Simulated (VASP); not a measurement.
# Tm2I3 (P4/mmm) in VASP: further runs

The runs below take Tm2I3 through single point, with PBE, PBEsol.

Everything below comes from runs of VASP 6.6.1. Logs are shortened: lines on timing, memory, paths and dates and some standing lists are left out, and cuts for length are marked.

## (1) The cell of the first run

Symmetry: P4/mmm, No. 123, tetragonal system. Conventional cell: a = 4.516 Å, b = 4.516 Å, c = 14.027 Å, α = 90.00°, β = 90.00°, γ = 90.00°. Within 4.3 Å of Tm (site symmetry 4/mmm) lie 4 Tm at 3.19 Å and 8 I at 4.24 Å. Tm (site symmetry 4/mmm) has 2 I at 2.79 Å and 4 Tm at 3.19 Å within 3.7 Å. Within 3.7 Å of I (site symmetry 4mm) lie 1 Tm at 2.79 Å. Within 5.5 Å of I (site symmetry 4/mmm) lie 6 I at 4.22 to 4.52 Å.

The cell was built from a structure type or drawn by symmetry, and may not be a known phase.

## (2) Single point, PBE

INCAR reads:

```
PREC = Accurate ; ENCUT = 500
EDIFF = 1E-6 ; ISMEAR = 0
SIGMA = 0.1 ; LREAL = F
LASPH = T ; NELM = 200
ALGO = Normal ; ISIF = 2
LWAVE = F ; LCHARG = T
GGA = PE ; LELF = T
LVHAR = T ; NBANDS = 28
GGA_COMPAT = F ; LMAXMIX = 6
```

KPOINTS reads:

```
Automatic mesh
0
Gamma
  8 8 4
```

POSCAR reads:

```
Tm2I3
1.0
    4.5160660999      0.0000000000      0.0000000000
    0.0000000000      4.5160660999      0.0000000000
    0.0000000000      0.0000000000     14.0269837390
Tm I
2 3
Direct
    0.0000000000      0.0000000000      0.0000000000
    0.5000000000      0.5000000000      0.0000000000
    0.5000000000      0.5000000000      0.8011194324
    0.5000000000      0.5000000000      0.1988805676
    0.5000000000      0.5000000000      0.5000000000
```

Potentials or basis: VASP PAW PBE potentials, release 64 (Tm_3, I), 4f in core.

Run with:

```bash
$ cat potpaw_PBE.64/Tm_3/POTCAR potpaw_PBE.64/I/POTCAR > POTCAR
$ mpirun -np 1 vasp_std > vasp.out
```

OUTCAR:

```text
PREC = Accurate
   ENCUT = 500
   EDIFF = 1E-6
   ISMEAR = 0
   LREAL = F
   LASPH = T
   NELM = 200
   ISIF = 2
   GGA = PE

 ion  position               nearest neighbor table
   1  0.000  0.000  0.000-   2 3.19   2 3.19   2 3.19   2 3.19
   2  0.500  0.500  0.000-   3 2.79   4 2.79   1 3.19   1 3.19   1 3.19   1 3.19
   3  0.500  0.500  0.801-   2 2.79
   4  0.500  0.500  0.199-   2 2.79
   5  0.500  0.500  0.500-

  LATTYP: Found a simple tetragonal cell.
 ALAT       =     4.5160660999
 C/A-ratio  =     3.1060182532

  Lattice vectors:

 A1 = (   4.5160660999,   0.0000000000,   0.0000000000)
 A2 = (   0.0000000000,   4.5160660999,   0.0000000000)
 A3 = (   0.0000000000,   0.0000000000,  14.0269837390)

Analysis of symmetry for initial positions (statically):
=====================================================================
 Subroutine PRICEL returns:
 Original cell was already a primitive cell.

 Routine SETGRP: Setting up the symmetry group for a
 simple tetragonal supercell.

 Subroutine GETGRP returns: Found 16 space group operations
 (whereof 16 operations were pure point group operations)
 out of a pool of 16 trial point group operations.

The static configuration has the point symmetry D_4h.

Analysis of symmetry for dynamics (positions and initial velocities):
=====================================================================
 Subroutine PRICEL returns:
 Original cell was already a primitive cell.

 Routine SETGRP: Setting up the symmetry group for a
 simple tetragonal supercell.

 Subroutine GETGRP returns: Found 16 space group operations
 (whereof 16 operations were pure point group operations)
 out of a pool of 16 trial point group operations.

The dynamic configuration has the point symmetry D_4h.

 Subroutine INISYM returns: Found 16 space group operations
 (whereof 16 operations are pure point group operations),
 and found     1 'primitive' translations

----------------------------------------------------------------------------------------

                                     Primitive cell

  volume of cell :     286.0783

  direct lattice vectors                    reciprocal lattice vectors
     4.516066100  0.000000000  0.000000000     0.221431657  0.000000000  0.000000000
     0.000000000  4.516066100  0.000000000     0.000000000  0.221431657  0.000000000
     0.000000000  0.000000000 14.026983739     0.000000000  0.000000000  0.071291164

  length of vectors
     4.516066100  4.516066100 14.026983739     0.221431657  0.221431657  0.071291164

  position of ions in fractional coordinates (direct lattice)
     0.000000000  0.000000000  0.000000000
     0.500000000  0.500000000  0.000000000
     0.500000000  0.500000000  0.801119432
     0.500000000  0.500000000  0.198880568
     0.500000000  0.500000000  0.500000000

  ion indices of the primitive-cell ions
   primitive index   ion index
                 1           1
                 2           2
                 3           3
                 4           4
                 5           5

----------------------------------------------------------------------------------------

 KPOINTS: Automatic mesh

Automatic generation of k-mesh.
 Grid dimensions read from file:
 generate k-points for:    8    8    4

 Generating k-lattice:

  Cartesian coordinates                     Fractional coordinates (reciprocal lattice)
     0.027678957  0.000000000  0.000000000     0.125000000  0.000000000  0.000000000
     0.000000000  0.027678957  0.000000000     0.000000000  0.125000000  0.000000000
     0.000000000  0.000000000  0.017822791     0.000000000  0.000000000  0.250000000

  Length of vectors
     0.027678957  0.027678957  0.017822791

  Shift w.r.t. Gamma in fractional coordinates (k-lattice)
     0.000000000  0.000000000  0.000000000

 Subroutine IBZKPT returns following result:
 ===========================================

 Found     45 irreducible k-points:

 Following reciprocal coordinates:
            Coordinates               Weight
  0.000000  0.000000  0.000000      1.000000
  0.125000  0.000000  0.000000      4.000000
  0.250000  0.000000  0.000000      4.000000
  0.375000  0.000000  0.000000      4.000000
  0.500000  0.000000  0.000000      2.000000
  0.125000  0.125000  0.000000      4.000000
[... 16 lines left out ...]
  0.375000  0.125000  0.250000     16.000000
  0.500000  0.125000  0.250000      8.000000
 [... further k-points ...]
   k-points           NKPTS =     45   k-points in BZ     NKDIM =     45   number of bands    NBANDS=     28
   number of dos      NEDOS =    301   number of ions     NIONS =      5
   total plane-waves  NPLWV = 139968
   dimension x,y,z NGX =    36 NGY =   36 NGZ =  108
   dimension x,y,z NGXF=    72 NGYF=   72 NGZF=  216
   ions per type =               2   3
   NGX,Y,Z   is equivalent  to a cutoff of  13.25, 13.25, 12.80 a.u.
   NGXF,Y,Z  is equivalent  to a cutoff of  26.50, 26.50, 25.60 a.u.
 SYSTEM =  unknown system
   PREC   = accura    normal or accurate (medium, high low for compatibility)
   ISTART =      0    job   : 0-new  1-cont  2-samecut
   ICHARG =      2    charge: 1-file 2-atom 10-const
   ISPIN  =      1    spin polarized calculation?
   LNONCOLLINEAR =      F non collinear calculations
   LSORBIT =      F    spin-orbit coupling
   LASPH  =      T    aspherical Exc in radial PAW
   ENCUT  =  500.0 eV  36.75 Ry    6.06 a.u.   8.23  8.23 25.57*2*pi/ulx,y,z
   NELM   =    200;   NELMIN=  2; NELMDL= -5     # of ELM steps
   EDIFF  = 0.1E-05   stopping-criterion for ELM
   LREAL  =      F    real-space projection
   EDIFFG = 0.1E-04   stopping-criterion for IOM
   NSW    =      0    number of steps for IOM
   IBRION =     -1    ionic relax: 0-MD 1-quasi-New 2-CG
   NFREE  =      0    steps in history (QN), initial steepest desc. (CG)
   ISIF   =      2    stress and relaxation
   ISYM   =      2    0-nonsym 1-usesym 2-fastsym
   POTIM  = 0.5000    time-step for ionic-motion
   TEBEG  =    0.0;   TEEND  =   0.0 temperature during run
   PSTRESS=    0.0 pullay stress
   NELECT =      39.0000    total number of electrons
   NUPDOWN=      -1.0000    fix difference up-down
   EMIN   =  10.00;   EMAX   =-10.00  energy-range for DOS
   EFERMI =   0.00;   METHOD = LEGACY
   ISMEAR =     0;   SIGMA  =   0.10  broadening in eV -4-tet -1-fermi 0-gaus
   EFERMI_NEDOS =   21; number of points for ismear=-14 and -15
   IALGO  =     38    algorithm
   IMIX   =      4    mixing-type and parameters
     AMIX     =   0.40;   BMIX     =  1.00
     AMIX_MAG =   1.60;   BMIX_MAG =  1.00
  volume/ion in A,a.u.               =      57.22       386.11
  Fermi-wavevector in a.u.,A,eV,Ry     =   0.842561  1.592210  9.658901  0.709909
  Thomas-Fermi vector in A             =   1.957287
   LORBIT       =      0    0 simple, 1 ext, 2 COOP (PROOUT), +10 PAW based schemes
   GGA     = PE    functional components
   LHFCALC =     F    Hartree Fock is set to
   AEXX    =    0.0000 exact exchange contribution
   IVDW    =     0    specifies the selected vdW correction
   LEPSILON=     F    determine dielectric tensor
   LRPA    =     F    only Hartree local field effects (RPA)
 non-spin polarized calculation
 Gauss-broadening in eV      SIGMA  =   0.10
  energy-cutoff  :      500.00
  volume of cell :      286.08
 maximum number of plane-waves:      7311
 NGX is ok and might be reduce to    36
   NGX = 17   NGY = 17   NGZ = 51

 number of electron      38.9999996 magnetization

 Free energy of the ion-electron system (eV)
  ---------------------------------------------------
  ext. energy  EPLUGINS =         0.00000000
  ---------------------------------------------------
  free energy    TOTEN  =       -13.53790906 eV

  energy without entropy =      -13.49697083  energy(sigma->0) =      -13.51743995

 E-fermi :  -0.1602     XC(G=0):  -6.6272

 val. band max:       -0.1605293775   @ k =   0.3750   0.3750   0.5000
 cond. band min:      -0.1441470385   @ k =   0.5000   0.1250   0.5000
 fundamental gap:      0.0163823390
 Fermi energy:        -0.1601773235

 k-point     1 :       0.0000    0.0000    0.0000
  band No.  band energies     occupation
      1     -27.0870      2.00000
      2     -26.7147      2.00000
      3     -26.7147      2.00000
      4     -25.2108      2.00000
      5     -25.1842      2.00000
      6     -25.1842      2.00000
[... 20 lines left out ...]
     27       4.2885      0.00000
     28       4.7471      0.00000

 k-point     2 :       0.1250    0.0000    0.0000
  band No.  band energies     occupation
      1     -27.0864      2.00000
      2     -26.7103      2.00000
      3     -26.7079      2.00000
      4     -25.2110      2.00000
      5     -25.1961      2.00000
      6     -25.1931      2.00000
[... 20 lines left out ...]
     27       4.2558      0.00000
     28       4.7330      0.00000

 k-point     3 :       0.2500    0.0000    0.0000
  band No.  band energies     occupation
      1     -27.0852      2.00000
      2     -26.6994      2.00000
      3     -26.6911      2.00000
      4     -25.2252      2.00000
      5     -25.2149      2.00000
      6     -25.2116      2.00000
[... 20 lines left out ...]
     27       3.7227      0.00000
     28       3.8665      0.00000

 k-point     4 :       0.3750    0.0000    0.0000
  band No.  band energies     occupation
      1     -27.0840      2.00000
      2     -26.6881      2.00000
      3     -26.6738      2.00000
      4     -25.2546      2.00000
      5     -25.2372      2.00000
      6     -25.2122      2.00000
[... 578 lines left out ...]
     27       3.8990      0.00000
     28       4.5168      0.00000

 k-point    23 :       0.3750    0.1250    0.2500
  band No.  band energies     occupation
      1     -27.0837      2.00000
      2     -26.7070      2.00000
      3     -26.6742      2.00000
      4     -25.2574      2.00000
      5     -25.2153      2.00000
      6     -25.2119      2.00000
[... 20 lines left out ...]
     27       3.4528      0.00000
     28       3.5299      0.00000

 k-point    24 :       0.5000    0.1250    0.2500
  band No.  band energies     occupation
      1     -27.0832      2.00000
      2     -26.6946      2.00000
      3     -26.6806      2.00000
      4     -25.2519      2.00000
      5     -25.2349      2.00000
      6     -25.2121      2.00000
[... 20 lines left out ...]
     27       2.8757      0.00000
     28       3.3327      0.00000

 [... further k-points ...]

------------------------ aborting loop because EDIFF is reached ----------------------------------------

  FORCE on cell =-STRESS in cart. coord.  units (eV):
  Direction    XX          YY          ZZ          XY          YZ          ZX
  --------------------------------------------------------------------------------------
  -------------------------------------------------------------------------------------
  Total        0.1308228      0.1308228      0.3428280      0.0000000     -0.0000000     -0.0000000
  in kB        0.7326710      0.7326710      1.9200033      0.0000000     -0.0000000     -0.0000000
  external PRESSURE =       1.1284484 kB  Pullay stress =       0.0000000 kB

 VOLUME and BASIS-vectors are now :
 -----------------------------------------------------------------------------
  energy-cutoff  :      500.00
  volume of cell :      286.08
      direct lattice vectors                 reciprocal lattice vectors
     4.516066100  0.000000000  0.000000000     0.221431657  0.000000000  0.000000000
     0.000000000  4.516066100  0.000000000     0.000000000  0.221431657  0.000000000
     0.000000000  0.000000000 14.026983739     0.000000000  0.000000000  0.071291164

 POSITION                                       TOTAL-FORCE (eV/Angst)
 -----------------------------------------------------------------------------------
      0.00000      0.00000      0.00000         0.000000      0.000000      0.000000
      2.25803      2.25803      0.00000         0.000000      0.000000      0.000000
      2.25803      2.25803     11.23729         0.000000      0.000000     -0.045974
      2.25803      2.25803      2.78969         0.000000     -0.000000      0.045974
      2.25803      2.25803      7.01349         0.000000      0.000000      0.000000
 -----------------------------------------------------------------------------------
    total drift:                                0.000000      0.000000     -0.000000

  FREE ENERGIE OF THE ION-ELECTRON SYSTEM (eV)
  ---------------------------------------------------
  free  energy   TOTEN  =       -13.5379090629 eV

  energy  without entropy=      -13.4969708301  energy(sigma->0) =      -13.51743995
```

Run time: 4.9 min. Hardware: 1 thread of Intel Xeon 6975P-C (Granite Rapids), shared host; peak memory 0.55 GiB.

What came out:

| Item | Value |
| --- | --- |
| Free energy | -13.5379 eV |
| Pressure | 0.1 GPa |
| Largest force | 0.046 eV/Å |
| Band gap on the k mesh | zero (an odd number of electrons rules out a gap without spin polarisation) |

Forces in eV/Å, atoms in the order of the input:
```
Tm   0.000  0.000  0.000
Tm   0.000  0.000  0.000
I    0.000  0.000 -0.046
I    0.000  0.000  0.046
I    0.000  0.000  0.000
```

Stress tensor (GPa, compression positive):
```
0.07 0.00 0.00
0.00 0.07 0.00
0.00 0.00 0.19
```

Caveat: spin-orbit coupling is left out, which moves the levels of the heavy elements; this functional lacks dispersion, which binds the layers, so the pressure and a relaxed spacing across them are unreliable; the 4f electrons are frozen in the core, so they carry no moment and show no levels; an odd number of electrons without spin polarisation forces a metal; a magnetic or distorted state may lie lower; the run has no spin polarisation.

(Continued in part 2 of 2.)
